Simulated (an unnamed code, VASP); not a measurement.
**One calculation of CdTe2Pb3, two programs**

The input INCAR:

```
PREC = Accurate
ENCUT = 600
EDIFF = 1E-7
ISMEAR = 0
SIGMA = 0.2
LREAL = F
LASPH = T
NELM = 60
ALGO = Fast
ISIF = 3
LWAVE = F
LCHARG = F
GGA = PE
IBRION = 2
NSW = 36
EDIFFG = -0.08
```

The input KPOINTS:

```
regular mesh
0
Gamma
  4 4 2
```

POSCAR

```
CdTe2Pb3
1.0
    4.5851428300      0.0000000000      0.0000000000
    0.0000000000      4.5851428300      0.0000000000
    0.0000000000      0.0000000000      7.6270916100
Cd Te Pb
1 2 3
Direct
    0.5000000000      0.5000000000      0.0000000000
    0.5000000000      0.0000000000      0.2671410100
    0.0000000000      0.5000000000      0.7328589900
    0.0000000000      0.0000000000      0.0000000000
    0.5000000000      0.0000000000      0.6756250300
    0.0000000000      0.5000000000      0.3243749700
```

Input for the unnamed code:

```yaml
crystal:
  lattice:
    - [4.58514283, 0.0, 0.0]
    - [0.0, 4.58514283, 0.0]
    - [0.0, 0.0, 7.62709161]
  atoms:
    - { symbol: Cd, position: [0.5, 0.5, 0.0] }
    - { symbol: Te, position: [0.5, 0.0, 0.26714101] }
    - { symbol: Te, position: [0.0, 0.5, 0.73285899] }
    - { symbol: Pb, position: [0.0, 0.0, 0.0] }
    - { symbol: Pb, position: [0.5, 0.0, 0.67562503] }
    - { symbol: Pb, position: [0.0, 0.5, 0.32437497] }
basis:
  ecutwfc: 420
kpoints:
  mp_grid: { grid: [4, 4, 2] }
hamiltonian:
  xc: pbe
scf:
  occupations: { method: gaussian, width: 0.2 }
  lower_state_search: "off"
output:
  forces: true
  stress: true
  eigenvalues: true
relax:
  adjacent_minimum: "off"
  f_tol: 0.08
  max_steps: 16
  cell: { stress_tol: 0.8 }
```

Change from the starting cell: species swapped into the Mn3CoAs2 type (P-4m2, No. 115).

Alike in both runs: task relaxation of cell and atoms; functional PBE; k mesh 4 × 4 × 2; occupations gaussian, width 0.2 eV; no spin polarisation.

|  | VASP | unnamed code |
| --- | --- | --- |
| version | VASP 6.6.1 | unnamed code |
| potentials or method | VASP PAW PBE potentials, release 64 (Cd, Te, Pb_d), cutoff 600 eV | scalar-relativistic, plane waves, PAW |
| valence electrons in the cell | 66 | 94 |

```csv
,VASP,unnamed code,unnamed code less VASP
"gap on the k mesh at the Fermi level, each at its own relaxed structure (eV)",none,none,-
relaxed volume (Å³/atom),32.78,32.64,-0.147
relaxed length of the cell vector where the two differ most in proportion (Å),9.176,9.306,+0.1301
```

A gap of «none» marks a metal or a gap that the smearing closes. VASP's potentials hold 66 valence electrons a cell and the unnamed code's 94, so a difference there can come from the potentials and not from the codes.

The k mesh is coarse, so the values compare programs but aren't converged. Neither program's run includes spin-orbit coupling. Noted on VASP's run: the volume moved by over 15 %.

How long it took:

- unnamed code: 100 s of wall time on 1 thread of an Arm Neoverse V1, started by `dft run input.yaml --threads 1 --pin off --max-ram 2560MiB --backend cpu --events-out ev --progress --plain --runs-dir out`.

Each time is that of a single run on a host shared with other jobs, which can slow it. The unnamed code's time covers its whole relaxation, of 8 steps. The unnamed code was a development build. These times show the scale of the cost.
